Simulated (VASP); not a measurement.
# Ti (Pm-3m) in VASP: relaxation of cell and atoms with PBE

Aim: the relaxation of cell and atoms of Ti with PBE.

Program: VASP 6.6.1. These are calculated values, not measurements. Logs are shortened: lines on timing, memory, paths and dates and some standing lists are left out, and cuts for length are marked.

### 1 The cell of the first run

The structure is cubic, space group Pm-3m (No. 221). The conventional cell has a = 2.612 Å, b = 2.612 Å, c = 2.612 Å, α = 90.00°, β = 90.00°, γ = 90.00°. Within 3.4 Å of Ti (site symmetry m-3m) lie 6 Ti at 2.61 Å.

This isn't the form of Ti at room conditions, which is hcp.

### 2 Relaxation of cell and atoms, PBE

File INCAR:

```
SYSTEM = Ti
  ALGO = Normal
  EDIFF = 1E-7
  EDIFFG = -0.01
  ENCUT = 600
  GGA = PE
  IBRION = 2
  ISIF = 3
  ISMEAR = 0
  LASPH = .TRUE.
  LCHARG = .FALSE.
  LREAL = .FALSE.
  LWAVE = .FALSE.
  NELM = 80
  NSW = 100
  PREC = Accurate
  SIGMA = 0.1
```

File KPOINTS:

```
k-points
0
G
  22 22 22
  0 0 0
```

File POSCAR:

```
Ti
1.0
    2.6120080534      0.0000000000      0.0000000000
    0.0000000000      2.6120080534      0.0000000000
    0.0000000000      0.0000000000      2.6120080534
Ti
1
Direct
    0.0000000000      0.0000000000      0.0000000000
```

Potentials or basis: VASP PAW PBE potentials, release 64 (Ti_sv).

The run is started by

```bash
> cat potpaw_PBE.64/Ti_sv/POTCAR > POTCAR
> mpirun -np 1 vasp_std > vasp.out
```

OUTCAR:

```text
SYSTEM = Ti
   EDIFF = 1E-7
   EDIFFG = -0.01
   ENCUT = 600
   GGA = PE
   IBRION = 2
   ISIF = 3
   ISMEAR = 0
   LASPH = .TRUE.
   LREAL = .FALSE.
   NELM = 80
   NSW = 100
   PREC = Accurate

 ion  position               nearest neighbor table
   1  0.000  0.000  0.000-

  LATTYP: Found a simple cubic cell.
 ALAT       =     2.6120080534

  Lattice vectors:

 A1 = (   2.6120080534,   0.0000000000,   0.0000000000)
 A2 = (   0.0000000000,   2.6120080534,   0.0000000000)
 A3 = (   0.0000000000,   0.0000000000,   2.6120080534)

Analysis of symmetry for initial positions (statically):
=====================================================================
 Subroutine PRICEL returns:
 Original cell was already a primitive cell.

 Routine SETGRP: Setting up the symmetry group for a
 simple cubic supercell.

 Subroutine GETGRP returns: Found 48 space group operations
 (whereof 48 operations were pure point group operations)
 out of a pool of 48 trial point group operations.

The static configuration has the point symmetry O_h .

Analysis of symmetry for dynamics (positions and initial velocities):
=====================================================================
 Subroutine PRICEL returns:
 Original cell was already a primitive cell.

 Routine SETGRP: Setting up the symmetry group for a
 simple cubic supercell.

 Subroutine GETGRP returns: Found 48 space group operations
 (whereof 48 operations were pure point group operations)
 out of a pool of 48 trial point group operations.

The dynamic configuration has the point symmetry O_h .

 Subroutine INISYM returns: Found 48 space group operations
 (whereof 48 operations are pure point group operations),
 and found     1 'primitive' translations

----------------------------------------------------------------------------------------

                                     Primitive cell

  volume of cell :      17.8206

  direct lattice vectors                    reciprocal lattice vectors
     2.612008053  0.000000000  0.000000000     0.382847212  0.000000000  0.000000000
     0.000000000  2.612008053  0.000000000     0.000000000  0.382847212  0.000000000
     0.000000000  0.000000000  2.612008053     0.000000000  0.000000000  0.382847212

  length of vectors
     2.612008053  2.612008053  2.612008053     0.382847212  0.382847212  0.382847212

  position of ions in fractional coordinates (direct lattice)
     0.000000000  0.000000000  0.000000000

  ion indices of the primitive-cell ions
   primitive index   ion index
                 1           1

----------------------------------------------------------------------------------------

 KPOINTS: k-points

Automatic generation of k-mesh.
 Grid dimensions read from file:
 generate k-points for:   22   22   22

 Generating k-lattice:

  Cartesian coordinates                     Fractional coordinates (reciprocal lattice)
     0.017402146  0.000000000  0.000000000     0.045454545  0.000000000  0.000000000
     0.000000000  0.017402146  0.000000000     0.000000000  0.045454545  0.000000000
     0.000000000  0.000000000  0.017402146     0.000000000  0.000000000  0.045454545

  Length of vectors
     0.017402146  0.017402146  0.017402146

  Shift w.r.t. Gamma in fractional coordinates (k-lattice)
     0.000000000  0.000000000  0.000000000

 Subroutine IBZKPT returns following result:
 ===========================================

 Found    364 irreducible k-points:

 Following reciprocal coordinates:
            Coordinates               Weight
  0.000000  0.000000  0.000000      1.000000
  0.045455  0.000000  0.000000      6.000000
  0.090909  0.000000  0.000000      6.000000
  0.136364  0.000000  0.000000      6.000000
  0.181818  0.000000  0.000000      6.000000
  0.227273  0.000000  0.000000      6.000000
[... 16 lines left out ...]
  0.500000  0.045455  0.000000     12.000000
  0.090909  0.090909  0.000000     12.000000
 [... further k-points ...]
   k-points           NKPTS =    364   k-points in BZ     NKDIM =    364   number of bands    NBANDS=     10
   number of dos      NEDOS =    301   number of ions     NIONS =      1
   total plane-waves  NPLWV =  13824
   dimension x,y,z NGX =    24 NGY =   24 NGZ =   24
   dimension x,y,z NGXF=    48 NGYF=   48 NGZF=   48
   ions per type =               1
   NGX,Y,Z   is equivalent  to a cutoff of  15.28, 15.28, 15.28 a.u.
   NGXF,Y,Z  is equivalent  to a cutoff of  30.55, 30.55, 30.55 a.u.
 SYSTEM =  Ti
   PREC   = accura    normal or accurate (medium, high low for compatibility)
   ISTART =      0    job   : 0-new  1-cont  2-samecut
   ICHARG =      2    charge: 1-file 2-atom 10-const
   ISPIN  =      1    spin polarized calculation?
   LNONCOLLINEAR =      F non collinear calculations
   LSORBIT =      F    spin-orbit coupling
   LASPH  =      T    aspherical Exc in radial PAW
   ENCUT  =  600.0 eV  44.10 Ry    6.64 a.u.   5.22  5.22  5.22*2*pi/ulx,y,z
   NELM   =     80;   NELMIN=  2; NELMDL= -5     # of ELM steps
   EDIFF  = 0.1E-06   stopping-criterion for ELM
   LREAL  =      F    real-space projection
   EDIFFG = -.1E-01   stopping-criterion for IOM
   NSW    =    100    number of steps for IOM
   IBRION =      2    ionic relax: 0-MD 1-quasi-New 2-CG
   NFREE  =      1    steps in history (QN), initial steepest desc. (CG)
   ISIF   =      3    stress and relaxation
   ISYM   =      2    0-nonsym 1-usesym 2-fastsym
   POTIM  = 0.5000    time-step for ionic-motion
   TEBEG  =    0.0;   TEEND  =   0.0 temperature during run
   PSTRESS=    0.0 pullay stress
   NELECT =      12.0000    total number of electrons
   NUPDOWN=      -1.0000    fix difference up-down
   EMIN   =  10.00;   EMAX   =-10.00  energy-range for DOS
   EFERMI =   0.00;   METHOD = LEGACY
   ISMEAR =     0;   SIGMA  =   0.10  broadening in eV -4-tet -1-fermi 0-gaus
   EFERMI_NEDOS =   21; number of points for ismear=-14 and -15
   IALGO  =     38    algorithm
   IMIX   =      4    mixing-type and parameters
     AMIX     =   0.40;   BMIX     =  1.00
     AMIX_MAG =   1.60;   BMIX_MAG =  1.00
  volume/ion in A,a.u.               =      17.82       120.26
  Fermi-wavevector in a.u.,A,eV,Ry     =   1.434919  2.711604 28.014296  2.058993
  Thomas-Fermi vector in A             =   2.554275
   LORBIT       =      0    0 simple, 1 ext, 2 COOP (PROOUT), +10 PAW based schemes
   GGA     = PE    functional components
   LHFCALC =     F    Hartree Fock is set to
   AEXX    =    0.0000 exact exchange contribution
   IVDW    =     0    specifies the selected vdW correction
   LEPSILON=     F    determine dielectric tensor
   LRPA    =     F    only Hartree local field effects (RPA)
 conjugate gradient relaxation of ions
 non-spin polarized calculation
 Gauss-broadening in eV      SIGMA  =   0.10
  energy-cutoff  :      600.00
  volume of cell :       17.82
 maximum number of plane-waves:       624
 NGX is ok and might be reduce to    24

--------------------------------------- Ionic step        1  -------------------------------------------

 number of electron      12.0000003 magnetization

 Free energy of the ion-electron system (eV)
  ---------------------------------------------------
  ext. energy  EPLUGINS =         0.00000000
  ---------------------------------------------------
  free energy    TOTEN  =        -7.00178387 eV

  energy without entropy =       -6.99102343  energy(sigma->0) =       -6.99640365

------------------------ aborting loop because EDIFF is reached ----------------------------------------

  FORCE on cell =-STRESS in cart. coord.  units (eV):
  Direction    XX          YY          ZZ          XY          YZ          ZX
  --------------------------------------------------------------------------------------
  -------------------------------------------------------------------------------------
  Total        0.2688557      0.2688557      0.2688557     -0.0000000     -0.0000000      0.0000000
  in kB       24.1716507     24.1716507     24.1716507     -0.0000000     -0.0000000      0.0000000
  external PRESSURE =      24.1716507 kB  Pullay stress =       0.0000000 kB
[... 55 lines left out ...]
  energy  without entropy=       -6.9938949136  energy(sigma->0) =       -6.99961421

--------------------------------------- Ionic step        3  -------------------------------------------

 number of electron      11.9999997 magnetization

 Free energy of the ion-electron system (eV)
  ---------------------------------------------------
  ext. energy  EPLUGINS =         0.00000000
  ---------------------------------------------------
  free energy    TOTEN  =        -7.00571100 eV

  energy without entropy =       -6.99444240  energy(sigma->0) =       -7.00007670

 E-fermi :   7.5543     XC(G=0): -11.1343

 val. band max:        7.5532220738   @ k =   0.2273   0.1818   0.0455
 cond. band min:       7.5579111436   @ k =   0.3636   0.0455   0.0455
 fundamental gap:      0.0046890699
 Fermi energy:         7.5542589338

 k-point     1 :       0.0000    0.0000    0.0000
  band No.  band energies     occupation
      1     -49.0054      2.00000
      2     -24.7902      2.00000
      3     -24.7902      2.00000
      4     -24.7902      2.00000
      5       1.8498      2.00000
      6       6.2752      2.00000
      7       6.2752      2.00000
      8      11.4771      0.00000
      9      11.4771      0.00000
     10      11.4771      0.00000
[... 287 lines left out ...]
 k-point    24 :       0.0909    0.0909    0.0000
  band No.  band energies     occupation
      1     -48.9858      2.00000
      2     -24.8599      2.00000
      3     -24.8511      2.00000
      4     -24.7780      2.00000
      5       2.2737      2.00000
      6       6.4278      2.00000
      7       6.5341      2.00000
      8      11.1118      0.00000
      9      11.2780      0.00000
     10      11.3533      0.00000

 [... further k-points ...]

------------------------ aborting loop because EDIFF is reached ----------------------------------------

  FORCE on cell =-STRESS in cart. coord.  units (eV):
  Direction    XX          YY          ZZ          XY          YZ          ZX
  --------------------------------------------------------------------------------------
  -------------------------------------------------------------------------------------
  Total       -0.0003826     -0.0003826     -0.0003826      0.0000000      0.0000000     -0.0000000
  in kB       -0.0334048     -0.0334048     -0.0334048      0.0000000      0.0000000     -0.0000000
  external PRESSURE =      -0.0334048 kB  Pullay stress =       0.0000000 kB
[... 16 lines left out ...]
  FREE ENERGIE OF THE ION-ELECTRON SYSTEM (eV)
  ---------------------------------------------------
  free  energy   TOTEN  =        -7.0057110022 eV

  energy  without entropy=       -6.9944424002  energy(sigma->0) =       -7.00007670

 reached required accuracy - stopping structural energy minimisation
```

Run time: 53 s. Hardware: 1 thread of Intel Xeon 6975P-C (Granite Rapids), shared host; peak memory 0.21 GiB.

Results:

* Free energy: -7.0057 eV
* Relaxed volume: 18.35 Å³/atom
* Relaxed cell: a = 2.638 Å, b = 2.638 Å, c = 2.638 Å, α = 90.00°, β = 90.00°, γ = 90.00°
* Space group after relaxing (to 0.1 Å): Pm-3m (No. 221)
* Energy gained by relaxing: 3.9 meV/atom
* Ionic steps: 3
* Pressure after relaxing: 0.0 GPa
* Band gap on the k mesh: zero (bands 6 and 7 overlap by 2.13 eV)

The path:
```tsv
step	energy change (eV)	largest force (eV/Å)	pressure (GPa)	volume (Å³)
1	0.0000	0.0000	2.42	17.82
2	-0.0035	0.0000	-0.71	18.52
3	-0.0039	0.0000	0.00	18.35
```

Final structure:
```
Ti
1.0
     2.63774    0.00000    0.00000
     0.00000    2.63774    0.00000
     0.00000    0.00000    2.63774
Ti
1
Direct
  0.00000 0.00000 0.00000
```

Levels at points of the mesh, in eV from the Fermi level:
| k point | band 4 | band 5 | band 6 | band 7 | band 8 | band 9 |
| --- | --- | --- | --- | --- | --- | --- |
| (0.00, 0.00, 0.00) | -32.34 | -5.70 | -1.28 | -1.28 | 3.92 | 3.92 |
| (0.50, 0.00, 0.00) | -32.27 | -1.85 | -0.56 | -0.21 | 2.07 | 2.07 |
| (0.50, 0.50, 0.00) | -32.19 | -2.66 | -0.11 | 2.48 | 2.48 | 5.03 |
| (0.50, 0.50, 0.50) | -32.97 | -1.15 | -1.15 | -1.15 | 5.13 | 5.13 |
